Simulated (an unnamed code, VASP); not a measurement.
## SiSb in VASP and in the unnamed code

```
CELL_PARAMETERS angstrom
0.00000 3.08497 3.08497
3.08497 0.00000 3.08497
3.08497 3.08497 0.00000
ATOMIC_POSITIONS crystal
Si 0.00000 0.00000 0.00000
Sb 0.25000 0.25000 0.25000
```

Alike in both runs: functional PBE; k mesh 5 × 5 × 5; no spin polarisation.

The unnamed code relaxed the structure, and its values are those at the end. VASP's run is a single point on that final structure, the one shown.

```csv
,VASP,unnamed code
version,VASP 6.6.1,unnamed code
potentials or method,"VASP PAW PBE potentials, release 64 (Si, Sb), cutoff 500 eV",PAW plane waves
occupations,"methfessel-paxton of order 1, width 0.0527 eV","cold, width 0.0527 eV"
valence electrons in the cell,9,19
```

|  | VASP | unnamed code | unnamed code less VASP |
| --- | --- | --- | --- |
| gap on the k mesh at the Fermi level (eV) | none | none | - |
| pressure (GPa) | 0.2 | 0.0 | -0.14 |

A gap of «none» marks a metal or a gap that the smearing closes. VASP's potentials hold 9 valence electrons a cell and the unnamed code's 19, so a difference there can come from the potentials and not from the codes. The unnamed code's warnings: stress scf threshold loose.

Neither program's run includes spin-orbit coupling.

Time and hardware:

|  | VASP | unnamed code |
| --- | --- | --- |
| wall time | not given | 4.7 s |
| run on | 1 core | 1 thread |
| processor | AMD EPYC 7R43 (Zen 3) | Arm Neoverse V2 |
| launch command | `mpirun -np 1 vasp_std > vasp.out` | `dft run input.yaml --threads 1 --pin off --max-ram 2560MiB --backend cpu --events-out ev --progress --plain --runs-dir out` |

Each time is that of a single run on a shared host, so it is rough. The unnamed code's time covers its whole relaxation, of 4 steps. The unnamed code was a development build. These times show the scale of the cost.
